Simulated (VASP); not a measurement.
Crystal: Sb.

```
CELL_PARAMETERS angstrom
3.12240 0.00000 0.00000
0.00000 4.34752 0.00000
-0.03891 0.00000 4.40585
ATOMIC_POSITIONS crystal
Sb 0.01139 0.25000 0.24117
Sb 0.98861 0.75000 0.75883
```

```yaml
Program: VASP 6.6.1
Task: relaxation of cell and atoms
Functional: PBE
Dispersion: D3(BJ)
Potentials_or_basis: VASP PAW PBE potentials, release 64 (Sb)
Cutoff: 600 eV
k_mesh: 9 × 6 × 6
Occupations: fermi-dirac, width 0.05 eV
Spin: no spin polarisation
```

At the start: pressure -2.2 GPa; volume 29.90 Å³/atom.

Q: How do energy, volume and symmetry change on relaxing?

A: Over 19 steps the energy falls by 11.7 meV/atom and the volume is 28.62 Å³/atom (-4.3 %); space group P2_1/m (No. 11, to 0.1 Å) before, Pm-3m (No. 221, to 0.1 Å).

The path:
| step | energy change (eV) | largest force (eV/Å) | pressure (GPa) | volume (Å³) |
| --- | --- | --- | --- | --- |
| 1 | 0.0000 | 0.0638 | -2.23 | 59.81 |
| 2 | -0.0130 | 0.1451 | 1.34 | 56.28 |
| 3 | -0.0176 | 0.1162 | 0.04 | 57.42 |
| 4 | -0.0191 | 0.1027 | 0.04 | 57.37 |
| 5 | -0.0219 | 0.0529 | 0.09 | 57.19 |
| 6 | -0.0194 | 0.0438 | 0.44 | 56.84 |
| 7 | -0.0222 | 0.0283 | 0.14 | 57.10 |
| 8 | -0.0226 | 0.0184 | -0.19 | 57.43 |
| 9 | -0.0227 | 0.0201 | -0.09 | 57.33 |
| 10 | -0.0228 | 0.0172 | 0.10 | 57.16 |
| 11 | -0.0228 | 0.0178 | 0.06 | 57.20 |
| 12 | -0.0229 | 0.0160 | 0.06 | 57.19 |
| 13 | -0.0231 | 0.0172 | 0.09 | 57.16 |
| 14 | -0.0231 | 0.0205 | 0.10 | 57.15 |
| 15 | -0.0232 | 0.0191 | -0.17 | 57.40 |
| 16 | -0.0232 | 0.0197 | -0.05 | 57.28 |
| 17 | -0.0233 | 0.0147 | -0.02 | 57.27 |
| 18 | -0.0233 | 0.0102 | 0.00 | 57.25 |
| 19 | -0.0234 | 0.0050 | 0.01 | 57.23 |

Final structure:
```xyz
2
Lattice="3.0735 0.0000 0.0138 0.0000 4.2855 0.0000 -0.0187 0.0000 4.3452" Properties=species:S:1:pos:R:3 pbc="T T T"
Sb    0.0014    1.0714    1.0869
Sb    3.0535    3.2141    3.2721
```

The PBE+D3(BJ) cell relaxation behind this (2 atoms in its input) needed 4.5 min of wall time on one MPI rank of Intel Xeon 6975P-C (Granite Rapids). Launch command: `mpirun -np 1 vasp_std > vasp.out`. The host was shared, so the time is rough.
